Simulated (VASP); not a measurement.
Input of a VASP 6.6.1 run:

Contents of INCAR:

```
SYSTEM = Bi2IO4F
PREC     = Accurate       ! precision mode
ENCUT    = 600            ! plane-wave cutoff, eV
EDIFF    = 1E-6           ! SCF threshold, eV
ISMEAR   = 1              ! smearing method
SIGMA    = 0.1259         ! smearing width, eV
LREAL    = .FALSE.        ! projectors in reciprocal space
LASPH    = .TRUE.         ! aspherical terms in the spheres
NELM     = 120            ! most SCF steps
ALGO     = Normal         ! electronic algorithm
ISIF     = 2              ! what is computed and relaxed
LWAVE    = .FALSE.        ! write WAVECAR
LCHARG   = .FALSE.        ! write CHGCAR
GGA      = PE             ! functional
IVDW     = 12             ! dispersion correction
NBANDS   = 44             ! bands
GGA_COMPAT= .FALSE.
```

File KPOINTS:

```
Automatic mesh
0
G
  5 5 2
  0 0 0
```

The input POSCAR:

```
Bi2IO4F
1.0
    3.7153250000      0.0000000000      0.0000000000
    0.0000000000      3.7153250000      0.0000000000
    0.0000000000      0.0000000000      9.1050590000
Bi F I O
2 1 1 4
Direct
    0.5000000000      0.5000000000      0.7414000000
    0.5000000000      0.5000000000      0.2586000000
    0.0000000000      0.0000000000      0.0000000000
    0.0000000000      0.0000000000      0.5000000000
    0.5000000000      0.0000000000      0.8580000000
    0.0000000000      0.5000000000      0.8580000000
    0.5000000000      0.0000000000      0.1420000000
    0.0000000000      0.5000000000      0.1420000000
```

Potentials or basis: VASP PAW PBE potentials, release 64 (Bi_d, F, I, O).

Command:

```console
$ cat potpaw_PBE.64/Bi_d/POTCAR potpaw_PBE.64/F/POTCAR potpaw_PBE.64/I/POTCAR potpaw_PBE.64/O/POTCAR > POTCAR
$ mpirun -np 1 vasp_std > vasp.out
```

Problem. What does it give for the largest force?

Solution. 0.147 eV/Å.

Problem. Estimate the dispersion energy per atom.

Solution. -0.243 eV.

Problem. What does it give for the pressure?

Solution. 11.7 GPa.

Stress tensor (GPa, compression positive):
```
13.42  0.00  0.00
 0.00 13.42  0.00
 0.00  0.00  8.12
```

Caveat: the stress differs along the axes, from 8 to 13 GPa.

Run time: the PBE+D3(BJ) single point behind this (8 atoms in its input) took 2.3 min of wall time on one MPI rank of Intel Xeon 8481C. The host was shared with other jobs, which can slow a run.
